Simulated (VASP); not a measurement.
Si2Sb:

```xyz
6
Lattice="6.7711 0.0000 0.0000 0.0000 6.7711 0.0000 0.0000 0.0000 2.4829" Properties=species:S:1:pos:R:3 pbc="T T T"
Si    1.1971    2.1885    0.0000
Si    2.1885    5.5740    0.0000
Si    5.5740    4.5827    0.0000
Si    4.5827    1.1971    0.0000
Sb    0.0000    0.0000    0.0000
Sb    3.3856    3.3856    0.0000
```

The cell was generated, and may not be a known phase.

```yaml
Program: VASP 6.6.1
Task: relaxation of cell and atoms
Functional: PBE
Potentials_or_basis: VASP PAW PBE potentials, release 64 (Si, Sb)
Cutoff: 500 eV
k_mesh: 4 × 4 × 8
Occupations: gaussian, width 0.1 eV
Spin: no spin polarisation
```

At the start: pressure 29.8 GPa; volume 18.97 Å³/atom.

Question: Where does the relaxation end?

Answer: Over 19 steps the energy falls by 837.6 meV/atom and the volume is 22.74 Å³/atom (+19.9 %); space group P4/mbm (No. 127, to 0.1 Å) before and after.

Step by step:
```csv
step,energy change (eV),largest force (eV/Å),pressure (GPa),volume (Å³)
1,0.0000,1.5289,29.77,113.83
2,-2.1217,0.3111,-6.63,181.94
3,-2.8924,0.6344,-0.36,150.55
4,-2.8923,0.6214,-0.64,151.36
5,-2.9712,0.6812,-0.65,150.41
6,-3.2641,1.0059,-0.69,147.56
7,-4.1431,1.3422,-1.11,141.93
8,-4.2069,3.2310,6.81,130.89
9,-4.5685,1.2244,-0.73,138.93
10,-4.9602,0.2942,0.88,134.89
11,-4.9616,0.0302,1.32,134.35
12,-4.7876,0.2993,-3.93,147.23
13,-5.0115,0.0852,-0.88,138.49
14,-4.9584,0.0091,2.16,133.07
15,-5.0251,0.0712,-0.05,136.61
16,-5.0252,0.0711,-0.02,136.56
17,-5.0252,0.0711,0.00,136.52
18,-5.0248,0.0806,0.19,136.34
19,-5.0258,0.0045,0.08,136.44
```

Final structure:
```
CELL_PARAMETERS angstrom
6.98849 0.00000 0.00000
0.00000 6.98849 0.00000
0.00000 0.00000 2.79364
ATOMIC_POSITIONS crystal
Si 0.12041 0.37959 0.00000
Si 0.37959 0.87959 0.00000
Si 0.87959 0.62041 0.00000
Si 0.62041 0.12041 0.00000
Sb 0.00000 0.00000 0.00000
Sb 0.50000 0.50000 0.00000
```

Caveat: the volume moved by over 15 % at a fixed basis, so the end points are rough.

Timing: the PBE cell relaxation behind this (6 atoms in its input) needed 11 min of wall time on one MPI rank of AMD EPYC 7R13 (Zen 3). Launch command: `mpirun -np 1 vasp_std > vasp.out`. The host was shared with other jobs.
